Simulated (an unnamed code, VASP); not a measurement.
## Two plane-wave programs on MgSe

```
Mg Se
1.0
     0.00000    2.93577    2.93577
     2.93577    0.00000    2.93577
     2.93577    2.93577    0.00000
Mg Se
1 1
Direct
  0.00000 0.00000 0.00000
  0.25000 0.25000 0.25000
```

Alike in both runs: task single point; functional LDA; k mesh 8 × 8 × 8; no spin polarisation.

```csv
,VASP,unnamed code
version,VASP 6.6.1,unnamed code
potentials or method,"VASP PAW LDA potentials, release 64 (Mg, Se), cutoff 600 eV","scalar-relativistic, plane waves, PAW"
occupations,"gaussian, width 0.01 eV",fixed
valence electrons in the cell,8,26
```

|  | VASP | unnamed code | unnamed code less VASP |
| --- | --- | --- | --- |
| gap on the k mesh at the Fermi level (eV) | 2.57 | 2.55 | -0.018 |
| least direct gap on the mesh (eV) | 2.57 | 2.55 | -0.018 |

LDA's correlation is that of Perdew and Zunger in VASP and of Perdew and Wang (1992) in the unnamed code. VASP's potentials hold 8 valence electrons a cell and the unnamed code's 26, so a difference there can come from the potentials and not from the codes.

How long it took:

|  | VASP | unnamed code |
| --- | --- | --- |
| wall time | not given | 0.48 s |
| run on | 1 core | 4 threads |
| processor | Intel Xeon 8259CL | AMD EPYC 9R45 (Zen 5) |
| launch command | `mpirun -np 1 vasp_std > vasp.out` | `dft run input.yaml --threads 4 --pin off --max-ram 10240MiB --backend cpu --events-out ev --progress --plain --runs-dir out` |

Each run was timed once on a shared host, so it is rough. A run may also have computed things that aren't shown. The unnamed code was a development build.
